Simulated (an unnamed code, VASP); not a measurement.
## One calculation of Zn2SiN, two programs

File INCAR:

```
ALGO = Normal ; EDIFF = 1E-7
EDIFFG = -0.04 ; ENCUT = 600
GGA = PE ; GGA_COMPAT = False
IBRION = 2 ; ISIF = 3
ISMEAR = 0 ; LASPH = True
LCHARG = False ; LREAL = False
LWAVE = False ; NELM = 120
NELMIN = 4 ; NSW = 90
PREC = Accurate ; SIGMA = 0.1
```

The input KPOINTS:

```
k-points
0
Gamma
  4 4 4
```

Contents of POSCAR:

```
Zn2SiN
1.0
    3.8120819500      0.0000000000      0.0000000000
    0.0000000000      3.8120819500      0.0000000000
    0.0000000000      0.0000000000      3.9419396900
Zn Si N
2 1 1
Direct
    0.0000000000      0.5000000000      0.5000000000
    0.5000000000      0.0000000000      0.5000000000
    0.0000000000      0.0000000000      0.5000000000
    0.0000000000      0.0000000000      0.0000000000
```

Input for the unnamed code:

```yaml
crystal:
  lattice:
    - [3.81208195, 0.0, 0.0]
    - [0.0, 3.81208195, 0.0]
    - [0.0, 0.0, 3.94193969]
  atoms:
    - { symbol: Zn, position: [0.0, 0.5, 0.5] }
    - { symbol: Zn, position: [0.5, 0.0, 0.5] }
    - { symbol: Si, position: [0.0, 0.0, 0.5] }
    - { symbol: "N", position: [0.0, 0.0, 0.0] }
basis:
  ecutwfc: 420
kpoints:
  mp_grid: { grid: [4, 4, 4] }
hamiltonian:
  xc: pbe
scf:
  occupations: { method: gaussian, width: 0.1 }
  lower_state_search: "off"
output:
  forces: true
  stress: true
  eigenvalues: true
relax:
  adjacent_minimum: "off"
  f_tol: 0.04
  max_steps: 70
  cell: { stress_tol: 0.4 }
```

Alike in both runs: task relaxation of cell and atoms; functional PBE; k mesh 4 × 4 × 4; occupations gaussian, width 0.1 eV; no spin polarisation.

|  | VASP | unnamed code |
| --- | --- | --- |
| version | VASP 6.6.1 | unnamed code |
| potentials or method | VASP PAW PBE potentials, release 64 (Zn, Si, N), cutoff 600 eV | scalar-relativistic, plane waves, PAW |
| valence electrons in the cell | 33 | 33 |

```csv
,VASP,unnamed code,unnamed code less VASP
"gap on the k mesh at the Fermi level, each at its own relaxed structure (eV)",none,none,-
relaxed volume (Å³/atom),21.65,23.01,+1.356
relaxed cell length with the largest relative difference (Å),5.049,5.231,+0.1816
```

A gap of «none» marks a metal or a gap that the smearing closes. One of these differences is far larger than is usual between the two programs; its cause wasn't traced.

The k mesh is coarse, so the values compare programs but aren't converged. Noted on VASP's run: the volume moved by over 15 %.

Cost of the runs:

- unnamed code: 153 s of wall time on 1 thread of an Intel Xeon at 2.5 GHz (Skylake/Cascade Lake), started by `dft run input.yaml --threads 1 --pin off --max-ram 2560MiB --backend cpu --events-out ev --progress --plain --runs-dir out`.

Each time is that of a single run on a shared host, so it is rough. The unnamed code's time covers its whole relaxation, of 16 steps. The unnamed code was a development build.
